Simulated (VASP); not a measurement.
# GaCuSe2 (I-42d) in VASP: single point with r2SCAN

Aim: the single point of GaCuSe2 with r2SCAN.

All numbers are computed with VASP 6.6.1; they aren't measurements. Logs are shortened: lines on timing, memory, paths and dates and some standing lists are left out, and cuts for length are marked.

## (1) The cell of the first run

It takes space group I-42d (No. 122, tetragonal). Conventional cell: a = 5.608 Å, b = 5.608 Å, c = 11.099 Å, α = 90.00°, β = 90.00°, γ = 90.00°. Within 3.2 Å of Cu (site symmetry -4) lie 4 Se at 2.41 Å. Within 3.2 Å of Se (site symmetry 2) lie 2 Cu at 2.41 Å and 2 Ga at 2.43 Å. Ga (site symmetry -4) has 4 Se at 2.43 Å within 3.2 Å.

## (2) Single point, r2SCAN

POSCAR

```
GaCuSe2
1.0
   -2.8041298086      2.8041298086      5.5492790657
    2.8041298086     -2.8041298086      5.5492790657
    2.8041298086      2.8041298086     -5.5492790657
Cu Se Ga
2 4 2
Direct
    0.0000000000      0.0000000000      0.0000000000
    0.7500000000      0.2500000000      0.5000000000
    0.3750000000      0.3713580961      0.4963580961
    0.1213580961      0.6250000000     -0.0036419039
    0.8750000000      0.8786419039      0.5036419039
    0.6286419039      0.1250000000      0.0036419039
    0.5000000000      0.5000000000      0.0000000000
    0.2500000000      0.7500000000      0.5000000000
```

INCAR.step1

```
PREC = Accurate ; ENCUT = 520
ISMEAR = 0 ; SIGMA = 0.01
LREAL = F ; LASPH = T
NELM = 60 ; NBANDS = 46
GGA = PE ; ALGO = Normal
EDIFF = 1E-4 ; LWAVE = T
LCHARG = F
```

INCAR.step2

```
PREC = Accurate ; ENCUT = 520
EDIFF = 1E-7 ; ISMEAR = 0
SIGMA = 0.01 ; LREAL = F
LASPH = T ; NELM = 60
ALGO = Normal ; ISIF = 2
LWAVE = F ; LCHARG = T
METAGGA = R2SCAN ; LMIXTAU = T
LELF = T ; LVHAR = T
NBANDS = 46 ; ISTART = 1
```

KPOINTS

```
Automatic mesh
0
Gamma
  6 6 6
```

Potentials or basis: VASP PAW PBE potentials, release 64 (Cu, Se, Ga_d).

Command:

```bash
> cat potpaw_PBE.64/Cu/POTCAR potpaw_PBE.64/Se/POTCAR potpaw_PBE.64/Ga_d/POTCAR > POTCAR
> cp INCAR.step1 INCAR
> mpirun -np 1 vasp_std > vasp.out
> cp INCAR.step2 INCAR
> mpirun -np 1 vasp_std > vasp.out
```

OUTCAR:

```text
PREC = Accurate
   ENCUT = 520
   EDIFF = 1E-7
   ISMEAR = 0
   LREAL = F
   LASPH = T
   NELM = 60
   ISIF = 2
   METAGGA = R2SCAN
   ISTART = 1

 ion  position               nearest neighbor table
   1  0.000  0.000  0.000-   3 2.41   4 2.41   5 2.41   6 2.41
   2  0.750  0.250  0.500-   3 2.41   4 2.41   5 2.41   6 2.41
   3  0.375  0.371  0.496-   1 2.41   2 2.41   7 2.43   8 2.43
   4  0.121  0.625  0.996-   1 2.41   2 2.41   8 2.43   7 2.43
   5  0.875  0.879  0.504-   1 2.41   2 2.41   8 2.43   7 2.43
   6  0.629  0.125  0.004-   1 2.41   2 2.41   7 2.43   8 2.43
   7  0.500  0.500  0.000-   5 2.43   4 2.43   6 2.43   3 2.43
   8  0.250  0.750  0.500-   6 2.43   3 2.43   5 2.43   4 2.43

  LATTYP: Found a body centered tetragonal cell.
 ALAT       =     5.6082596172
 C/A-ratio  =     1.9789665402

  Lattice vectors:

 A1 = (  -2.8041298086,   2.8041298086,   5.5492790657)
 A2 = (   2.8041298086,  -2.8041298086,   5.5492790657)
 A3 = (   2.8041298086,   2.8041298086,  -5.5492790657)

Analysis of symmetry for initial positions (statically):
=====================================================================
 Subroutine PRICEL returns:
 Original cell was already a primitive cell.

 Routine SETGRP: Setting up the symmetry group for a
 body centered tetragonal supercell.

 Subroutine GETGRP returns: Found  8 space group operations
 (whereof  4 operations were pure point group operations)
 out of a pool of 16 trial point group operations.

The static configuration has the point symmetry S_4 .
 The point group associated with its full space group is D_2d.

Analysis of symmetry for dynamics (positions and initial velocities):
=====================================================================
 Subroutine PRICEL returns:
 Original cell was already a primitive cell.

 Routine SETGRP: Setting up the symmetry group for a
 body centered tetragonal supercell.

 Subroutine GETGRP returns: Found  8 space group operations
 (whereof  4 operations were pure point group operations)
 out of a pool of 16 trial point group operations.

The dynamic configuration has the point symmetry S_4 .
 The point group associated with its full space group is D_2d.

 Subroutine INISYM returns: Found  8 space group operations
 (whereof  4 operations are pure point group operations),
 and found     1 'primitive' translations

----------------------------------------------------------------------------------------
[... 105 lines left out ...]
   EDIFF  = 0.1E-06   stopping-criterion for ELM
   LREAL  =      F    real-space projection
   EDIFFG = 0.1E-05   stopping-criterion for IOM
   NSW    =      0    number of steps for IOM
   IBRION =     -1    ionic relax: 0-MD 1-quasi-New 2-CG
   NFREE  =      0    steps in history (QN), initial steepest desc. (CG)
   ISIF   =      2    stress and relaxation
   ISYM   =      2    0-nonsym 1-usesym 2-fastsym
   POTIM  = 0.5000    time-step for ionic-motion
   TEBEG  =    0.0;   TEEND  =   0.0 temperature during run
   PSTRESS=    0.0 pullay stress
   NELECT =      72.0000    total number of electrons
   NUPDOWN=      -1.0000    fix difference up-down
   EMIN   =  10.00;   EMAX   =-10.00  energy-range for DOS
   EFERMI =   0.00;   METHOD = LEGACY
   ISMEAR =     0;   SIGMA  =   0.01  broadening in eV -4-tet -1-fermi 0-gaus
   EFERMI_NEDOS =   21; number of points for ismear=-14 and -15
   IALGO  =     38    algorithm
   IMIX   =      4    mixing-type and parameters
     AMIX     =   0.40;   BMIX     =  1.00
     AMIX_MAG =   1.60;   BMIX_MAG =  1.00
  volume/ion in A,a.u.               =      21.82       147.23
  Fermi-wavevector in a.u.,A,eV,Ry     =   1.218675  2.302963 20.206963  1.485170
  Thomas-Fermi vector in A             =   2.353954
   LORBIT       =      0    0 simple, 1 ext, 2 COOP (PROOUT), +10 PAW based schemes
   METAGGA = R2SCAN    functional components
   LHFCALC =     F    Hartree Fock is set to
   AEXX    =    0.0000 exact exchange contribution
   IVDW    =     0    specifies the selected vdW correction
   LEPSILON=     F    determine dielectric tensor
   LRPA    =     F    only Hartree local field effects (RPA)
 non-spin polarized calculation
 Gauss-broadening in eV      SIGMA  =   0.01
  energy-cutoff  :      520.00
  volume of cell :      174.54
 maximum number of plane-waves:      4729
 NGX is ok and might be reduce to    54

 number of electron      72.0000026 magnetization

 Free energy of the ion-electron system (eV)
  ---------------------------------------------------
  ext. energy  EPLUGINS =         0.00000000
  ---------------------------------------------------
  free energy    TOTEN  =      -106.40314892 eV

  energy without entropy =     -106.40314892  energy(sigma->0) =     -106.40314892

 E-fermi :   3.9023     XC(G=0): -10.2458

 val. band max:        3.8325492537   @ k =   0.0000   0.0000   0.0000
 cond. band min:       4.3964235967   @ k =   0.0000   0.0000   0.0000
 fundamental gap:      0.5638743430
 Fermi energy:         3.9023346762

 k-point     1 :       0.0000    0.0000    0.0000
  band No.  band energies     occupation
      1     -12.3073      2.00000
      2     -12.3070      2.00000
      3     -12.3070      2.00000
      4     -12.1442      2.00000
      5     -12.1282      2.00000
      6     -12.1282      2.00000
[... 1165 lines left out ...]
     45       9.2650      0.00000
     46       9.6205      0.00000

 [... further k-points ...]
[... 5 lines left out ...]
  --------------------------------------------------------------------------------------
  -------------------------------------------------------------------------------------
  Total        0.1032352      0.1032352      0.0956494      0.0000000     -0.0000000      0.0000000
  in kB        0.9476450      0.9476450      0.8780114      0.0000000     -0.0000000      0.0000000
  external PRESSURE =       0.9244338 kB  Pullay stress =       0.0000000 kB

 VOLUME and BASIS-vectors are now :
 -----------------------------------------------------------------------------
  energy-cutoff  :      520.00
  volume of cell :      174.54
      direct lattice vectors                 reciprocal lattice vectors
    -2.804129809  2.804129809  5.549279066     0.000000000  0.178308436  0.090101794
     2.804129809 -2.804129809  5.549279066     0.178308436  0.000000000  0.090101794
     2.804129809  2.804129809 -5.549279066     0.178308436  0.178308436  0.000000000

 POSITION                                       TOTAL-FORCE (eV/Angst)
 -----------------------------------------------------------------------------------
      0.00000      0.00000      0.00000         0.000000     -0.000000      0.000000
     -0.00000      2.80413      2.77464         0.000000      0.000000      0.000000
      1.38164      1.40206      1.38732         0.000941      0.000000     -0.000000
      4.20619      1.38164     -1.38732         0.000000      0.000941     -0.000000
      1.42249      1.40206      6.93660        -0.000941      0.000000      0.000000
     -1.40206      1.42249      4.16196         0.000000     -0.000941      0.000000
      0.00000      0.00000      5.54928         0.000000      0.000000     -0.000000
      2.80413     -0.00000      2.77464         0.000000      0.000000      0.000000
 -----------------------------------------------------------------------------------
    total drift:                                0.000079      0.000079     -0.000255

  FREE ENERGIE OF THE ION-ELECTRON SYSTEM (eV)
  ---------------------------------------------------
  free  energy   TOTEN  =      -106.4031489203 eV

  energy  without entropy=     -106.4031489203  energy(sigma->0) =     -106.40314892
```

Run time: 56 min. Hardware: 1 thread of Intel Xeon Platinum 8259CL at 2.50GHz (Skylake/Cascade Lake), shared host; peak memory 0.56 GiB.

What came out:

```
Free energy            : -106.4031 eV
Pressure               : 0.1 GPa
Band gap on the k mesh : 0.56 eV
```

Caveat: semilocal functionals underestimate gaps, and a narrow one can read as zero; the PAW data sets were made with another functional, which shifts forces and pressure a little.
